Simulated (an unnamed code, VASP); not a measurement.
## One calculation of Si3As2, two programs

```
Si As
1.0
     3.63234    0.00000    0.00000
    -1.81617    3.14570    0.00000
     0.00000    0.00000    7.86989
Si As
3 2
Direct
  0.33333 0.66667 0.58163
  0.66667 0.33333 0.41837
  0.00000 0.00000 0.00000
  0.33333 0.66667 0.18530
  0.66667 0.33333 0.81470
```

Change from the starting cell: species swapped into the Mg2Sb3 type (P-3m1, No. 164).

Alike in both runs: task relaxation of cell and atoms; functional PBE; k mesh 12 × 12 × 6; occupations gaussian, width 0.1 eV; no spin polarisation.

|  | VASP | unnamed code |
| --- | --- | --- |
| version | VASP 6.6.1 | unnamed code |
| potentials or method | VASP PAW PBE potentials, release 64 (Si, As) | scalar-relativistic, plane waves, PAW |
| plane-wave cutoff (eV) | 600 | 420 |
| valence electrons in the cell | 22 | 42 |

|  | VASP | unnamed code | unnamed code less VASP |
| --- | --- | --- | --- |
| gap on the k mesh at the Fermi level, each at its own relaxed structure (eV) | none | none | - |
| relaxed volume (Å³/atom) | 17.86 | 17.82 | -0.039 |
| relaxed length of the cell vector where the two differ most in proportion (Å) | 3.608 | 3.604 | -0.0046 |

A gap of «none» marks a metal or a gap that the smearing closes. VASP's potentials hold 22 valence electrons a cell and the unnamed code's 42, so a difference there can come from the potentials and not from the codes.

Run times:

|  | VASP | unnamed code |
| --- | --- | --- |
| wall time | not given | 158 s |
| run on | 1 core | 1 thread |
| processor | Intel Xeon 6975P-C (Granite Rapids) | Intel Xeon at 2.7 GHz |
| launch command | `mpirun -np 1 vasp_std > vasp.out` | `dft run input.yaml --threads 1 --pin off --max-ram 2560MiB --backend cpu --events-out ev --progress --plain --runs-dir out` |

Each time is that of a single run on a shared host, so it is rough. The unnamed code's time covers its whole relaxation, of 8 steps. The unnamed code was a development build. These times show the scale of the cost.
